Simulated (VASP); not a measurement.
# AlFe (Pm-3m) in VASP: further runs, part 2 of 2

VASP 6.6.1. The steps go on from the part before.

## 4. Single point, PBE, collinear spin, antiferromagnetic start

INCAR reads:

```
  PREC = Accurate
  ENCUT = 520
  EDIFF = 1E-6
  ISMEAR = -1
  SIGMA = 0.1
  LREAL = False
  LASPH = True
  NELM = 150
  ALGO = Normal
  ISIF = 2
  LWAVE = False
  LCHARG = False
  ISPIN = 2
  MAGMOM = 0 0 3 -3
  LORBIT = 11
  LMAXMIX = 4
  GGA = PE
  NBANDS = 23
```

KPOINTS reads:

```
regular mesh
0
Gamma
  10 10 5
```

POSCAR reads:

```
AlFe
1.0
    2.9100000000      0.0000000000      0.0000000000
    0.0000000000      2.9100000000      0.0000000000
    0.0000000000      0.0000000000      5.8200000000
Al Fe
2 2
Direct
    0.0000000000      0.0000000000      0.0000000000
    0.0000000000      0.0000000000      0.5000000000
    0.5000000000      0.5000000000      0.2500000000
    0.5000000000      0.5000000000      0.7500000000
```

Potentials or basis: VASP PAW PBE potentials, release 64 (Al, Fe).

The run is started by

```
> cat potpaw_PBE.64/Al/POTCAR potpaw_PBE.64/Fe/POTCAR > POTCAR
> mpirun -np 1 vasp_std > vasp.out
```

OUTCAR:

```text
PREC = Accurate
   ENCUT = 520
   EDIFF = 1E-6
   ISMEAR = -1
   LREAL = False
   LASPH = True
   NELM = 150
   ISIF = 2
   ISPIN = 2
   LORBIT = 11
   GGA = PE

 ion  position               nearest neighbor table
   1  0.000  0.000  0.000-   3 2.52   4 2.52   3 2.52   4 2.52   3 2.52   4 2.52   3 2.52   4 2.52
                             2 2.91   2 2.91
   2  0.000  0.000  0.500-   3 2.52   4 2.52   3 2.52   4 2.52   3 2.52   4 2.52   3 2.52   4 2.52
                             1 2.91   1 2.91
   3  0.500  0.500  0.250-   1 2.52   2 2.52   1 2.52   2 2.52   1 2.52   2 2.52   1 2.52   2 2.52
                             4 2.91   4 2.91
   4  0.500  0.500  0.750-   1 2.52   2 2.52   1 2.52   2 2.52   1 2.52   2 2.52   1 2.52   2 2.52
                             3 2.91   3 2.91

  LATTYP: Found a simple tetragonal cell.
 ALAT       =     2.9100000000
 C/A-ratio  =     2.0000000000

  Lattice vectors:

 A1 = (   2.9100000000,   0.0000000000,   0.0000000000)
 A2 = (   0.0000000000,   2.9100000000,   0.0000000000)
 A3 = (   0.0000000000,   0.0000000000,   5.8200000000)

Analysis of symmetry for initial positions (statically):
=====================================================================
 Subroutine PRICEL returns following result:

  LATTYP: Found a simple cubic cell.
 ALAT       =     2.9100000000
[... 12 lines left out ...]
 Subroutine GETGRP returns: Found 16 space group operations
 (whereof 16 operations were pure point group operations)
 out of a pool of 16 trial point group operations.

The static configuration has the point symmetry D_4h.

Analysis of symmetry for dynamics (positions and initial velocities):
=====================================================================
 Subroutine PRICEL returns following result:

  LATTYP: Found a simple cubic cell.
 ALAT       =     2.9100000000
[... 12 lines left out ...]
 Subroutine GETGRP returns: Found 16 space group operations
 (whereof 16 operations were pure point group operations)
 out of a pool of 16 trial point group operations.

The dynamic configuration has the point symmetry D_4h.

Analysis of structural, dynamic, and magnetic symmetry:
=====================================================================
[... 175 lines left out ...]
 Fermi energy:         7.6684102496

 spin component 1

 k-point     1 :       0.0000    0.0000    0.0000
  band No.  band energies     occupation
      1      -2.5596      1.00000
      2       1.4887      1.00000
      3       1.8051      1.00000
      4       5.3808      1.00000
      5       5.4169      1.00000
      6       6.1407      1.00000
[... 613 lines left out ...]
     22      20.3239      0.00000
     23      21.2452      0.00000

 [... further k-points ...]

 spin component 2

 k-point     1 :       0.0000    0.0000    0.0000
  band No.  band energies     occupation
      1      -2.5596      1.00000
      2       1.4887      1.00000
      3       1.8051      1.00000
      4       5.3808      1.00000
      5       5.4169      1.00000
      6       6.1407      1.00000
[... 613 lines left out ...]
     22      20.3239      0.00000
     23      21.2452      0.00000

 [... further k-points ...]

------------------------ aborting loop because EDIFF is reached ----------------------------------------

  FORCE on cell =-STRESS in cart. coord.  units (eV):
  Direction    XX          YY          ZZ          XY          YZ          ZX
  --------------------------------------------------------------------------------------
  -------------------------------------------------------------------------------------
  Total       -1.8874459     -1.8874459     -1.3554278      0.0000000      0.0000000      0.0000000
  in kB      -61.3586963    -61.3586963    -44.0634009      0.0000000      0.0000000      0.0000000
  external PRESSURE =     -55.5935979 kB  Pullay stress =       0.0000000 kB

 VOLUME and BASIS-vectors are now :
 -----------------------------------------------------------------------------
  energy-cutoff  :      520.00
  volume of cell :       49.28
      direct lattice vectors                 reciprocal lattice vectors
     2.910000000  0.000000000  0.000000000     0.343642612  0.000000000  0.000000000
     0.000000000  2.910000000  0.000000000     0.000000000  0.343642612  0.000000000
     0.000000000  0.000000000  5.820000000     0.000000000  0.000000000  0.171821306

 POSITION                                       TOTAL-FORCE (eV/Angst)
 -----------------------------------------------------------------------------------
      0.00000      0.00000      0.00000        -0.000000     -0.000000     -0.000000
      0.00000      0.00000      2.91000        -0.000000     -0.000000     -0.000000
      1.45500      1.45500      1.45500        -0.000000     -0.000000      0.000000
      1.45500      1.45500      4.36500         0.000000      0.000000     -0.000000
 -----------------------------------------------------------------------------------
    total drift:                                0.000000     -0.000000     -0.000000

  FREE ENERGIE OF THE ION-ELECTRON SYSTEM (eV)
  ---------------------------------------------------
  free  energy   TOTEN  =       -25.3072372130 eV

  energy  without entropy=      -25.1319713457  energy(sigma->0) =      -25.21960428

 total charge

# of ion       s       p       d       tot
------------------------------------------
    1        0.396   0.420   0.000   0.816
    2        0.396   0.420   0.000   0.816
    3        0.416   0.474   6.453   7.343
    4        0.416   0.474   6.453   7.343
--------------------------------------------------
tot          1.624   1.788  12.906  16.318

 magnetization (x)

# of ion       s       p       d       tot
------------------------------------------
    1        0.000   0.000   0.000   0.000
    2        0.000   0.000   0.000   0.000
    3        0.002   0.001   0.732   0.735
    4       -0.002  -0.001  -0.732  -0.735
--------------------------------------------------
tot          0.000   0.000   0.000   0.000
```

stdout:

```text
POSCAR found type information on POSCAR AlFe
 POSCAR found :  2 types and       4 ions
 scaLAPACK will be used
 LDA part: xc-table for (Slater+PW92), standard interpolation
 POSCAR, INCAR and KPOINTS ok, starting setup
 FFT: planning ... GRIDC
 FFT: planning ... GRID_SOFT
 FFT: planning ... GRID
 WAVECAR not read
 entering main loop
```

Wall time 1.9 min (1 thread of Intel Xeon 8481C, shared host); peak memory 0.26 GiB.

What came out:

```
Free energy                                           : -25.3072 eV
Pressure                                              : -5.6 GPa
Band gap on the k mesh                                : zero (filled and empty bands overlap)
Net moment                                            : 0.00 μB per cell
Site moments                                          : Al +0.00; Fe +0.73, -0.73 μB
Valence electrons inside the program's atomic spheres : Al 0.82; Fe 7.34
```

Caveat: the cell stands under tension; the antiferromagnetic order is the one typed at the start, and another may lie lower.

## 5. Single point, PBE, collinear spin, antiferromagnetic start

INCAR reads:

```
SYSTEM = AlFe
PREC     = Accurate       ! precision mode
ENCUT    = 520            ! plane-wave cutoff, eV
EDIFF    = 1E-6           ! SCF threshold, eV
ISMEAR   = -1             ! smearing method
SIGMA    = 0.1            ! smearing width, eV
LREAL    = .False.        ! projectors in reciprocal space
LASPH    = .True.         ! aspherical terms in the spheres
NELM     = 150            ! most SCF steps
ALGO     = Normal         ! electronic algorithm
ISIF     = 2              ! what is computed and relaxed
LWAVE    = .False.        ! write WAVECAR
LCHARG   = .False.        ! write CHGCAR
ISPIN    = 2              ! spin polarisation
MAGMOM   = 0 0 3 -3       ! initial moments
LORBIT   = 11             ! projections on sites
LMAXMIX  = 4              ! l up to which the mixer works
GGA      = PE             ! functional
NBANDS   = 23             ! bands
```

KPOINTS reads:

```
Automatic mesh
0
Gamma
  10 10 5
  0 0 0
```

POSCAR is that of step 4.

The run is started by

```
> cat potpaw_PBE.64/Al/POTCAR potpaw_PBE.64/Fe/POTCAR > POTCAR
> mpirun -np 1 vasp_std > vasp.out
```

Run time: 1.8 min. Hardware: 1 thread of Intel Xeon 8481C, shared host; peak memory 0.26 GiB.

It converged, with:

```yaml
Free_energy: -25.3072 eV
Pressure: -5.6 GPa
Band_gap_on_the_k_mesh: zero (filled and empty bands overlap)
Net_moment: 0.00 μB per cell
Site_moments: Al +0.00; Fe +0.73, -0.73 μB
Valence_electrons_inside_the_program's_atomic_spheres: Al 0.82; Fe 7.34
```

Stress tensor (GPa, compression positive):
```
-6.14  0.00  0.00
 0.00 -6.14  0.00
 0.00  0.00 -4.41
```

Levels at points of the mesh, in eV from the Fermi level:
Spin up:
```
           k point  band 7  band 8  band 9  band 10  band 11  band 12  band 13  band 14  band 15  band 16
(0.00, 0.00, 0.00)   -1.08   -1.08   -0.34     0.12     0.12     0.47     1.06     6.13     6.13     6.13
(0.50, 0.00, 0.00)   -1.59   -1.19   -0.96    -0.86    -0.45     0.26     0.53     1.18     3.23     4.02
(0.50, 0.50, 0.00)   -2.11   -0.70   -0.70     0.37     0.68     0.99     2.92     2.93     2.93     3.23
```
Spin down:
| k point | band 8 | band 9 | band 10 | band 11 | band 12 | band 13 | band 14 | band 15 |
| --- | --- | --- | --- | --- | --- | --- | --- | --- |
| (0.00, 0.00, 0.00) | -1.08 | -0.34 | 0.12 | 0.12 | 0.47 | 1.06 | 6.13 | 6.13 |
| (0.50, 0.00, 0.00) | -1.19 | -0.96 | -0.86 | -0.45 | 0.26 | 0.53 | 1.18 | 3.23 |
| (0.50, 0.50, 0.00) | -0.70 | -0.70 | 0.37 | 0.68 | 0.99 | 2.92 | 2.93 | 2.93 |

Caveat: the cell stands under tension; the antiferromagnetic order is the one typed at the start, and another may lie lower.

## 6. Overview

| spin | gap on the mesh (eV) | pressure (GPa) | moment (μB) |
| --- | --- | --- | --- |
| off | none | -6.6 | - |
| collinear, ferromagnetic start | none | -5.7 | 1.49 |
| collinear, antiferromagnetic start | none | -5.6 | 0.00 |

Alike in all rows: task single point; level PBE; potentials or basis VASP PAW PBE potentials, release 64 (Al, Fe); cell as given; k mesh 10 × 10 × 5; cutoff (eV) 520; smearing fermi-dirac 0.1 eV.

Caveats: the cell stands under tension; the antiferromagnetic order is the one typed at the start, and another may lie lower (at least some runs).

Absolute energies hang on the potentials; compare differences alone.
